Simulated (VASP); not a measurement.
Wanted: the native input for a VASP 6.6.1 run.

- Task: relaxation of cell and atoms
- Functional: PBE
- Potentials or basis: VASP PAW PBE potentials, release 64 (Be, Te, Se)
- Cutoff: 600 eV
- k mesh: 2 × 2 × 3
- Occupations: gaussian, width 0.15 eV
- Spin: no spin polarisation
- Dipole correction: no
- Further INCAR settings: ALGO = Normal; EDIFF = 1e-07; IBRION = 2; EDIFFG = -0.08; NSW = 36; ISIF = 3

The structure of Be3Te2Se lies in POSCAR:

```
Be3Te2Se
1.0
    6.1038549700      0.0000000000      0.0000000000
   -3.0519274800      5.2860934600      0.0000000000
    0.0000000000      0.0000000000      4.5489273700
Be Te Se
3 2 1
Direct
    0.5000000000      0.0000000000      0.5000000000
    0.0000000000      0.5000000000      0.5000000000
    0.5000000000      0.5000000000      0.5000000000
    0.3333333300      0.6666666700      0.5000000000
    0.6666666700      0.3333333300      0.5000000000
    0.0000000000      0.0000000000      0.0000000000
```

The cell was generated, and may not be a known phase.

One way to write it, as run:

INCAR

```
SYSTEM = Be3Te2Se
ALGO     = Normal         ! electronic algorithm
EDIFF    = 1E-7           ! SCF threshold, eV
EDIFFG   = -0.08          ! ionic threshold
ENCUT    = 600            ! plane-wave cutoff, eV
GGA      = PE             ! functional
GGA_COMPAT= .FALSE.      
IBRION   = 2              ! ionic algorithm
ISIF     = 3              ! what is computed and relaxed
ISMEAR   = 0              ! smearing method
LASPH    = .TRUE.         ! aspherical terms in the spheres
LCHARG   = .FALSE.        ! write CHGCAR
LREAL    = .FALSE.        ! projectors in reciprocal space
LWAVE    = .FALSE.        ! write WAVECAR
NELM     = 120            ! most SCF steps
NELMIN   = 4            
NSW      = 36             ! ionic steps
PREC     = Accurate       ! precision mode
SIGMA    = 0.15           ! smearing width, eV
```

KPOINTS

```
k-points
0
G
  2 2 3
  0 0 0
```

Potentials or basis: VASP PAW PBE potentials, release 64 (Be, Te, Se).

The run is started by

```bash
$ cat potpaw_PBE.64/Be/POTCAR potpaw_PBE.64/Te/POTCAR potpaw_PBE.64/Se/POTCAR > POTCAR
$ mpirun -np 1 vasp_std > vasp.out
```

Results of the run:

The relaxed volume is 33.26 Å³/atom, the relaxed cell is a = 7.717 Å, b = 7.717 Å, c = 3.870 Å, α = 90.00°, β = 90.00°, γ = 120.00° and the space group after relaxing (to 0.1 Å) is P6/mmm (No. 191). The energy gained by relaxing is 2207.5 meV/atom and the ionic steps are 13. The pressure after relaxing is 0.0 GPa and the band gap on the k mesh is 0.18 eV (least direct gap 0.43 eV).

Caveat: the k points lie up to 0.54 Å⁻¹ apart in the final cell; the volume moved by over 15 % at a fixed basis, so the end points are rough; semilocal functionals underestimate gaps, and a narrow one can read as zero; spin-orbit coupling is left out, which moves the levels of the heavy elements.

Wall time 6.5 min on 1 thread of Intel Xeon 8481C (shared host), peak memory 0.3 GiB.
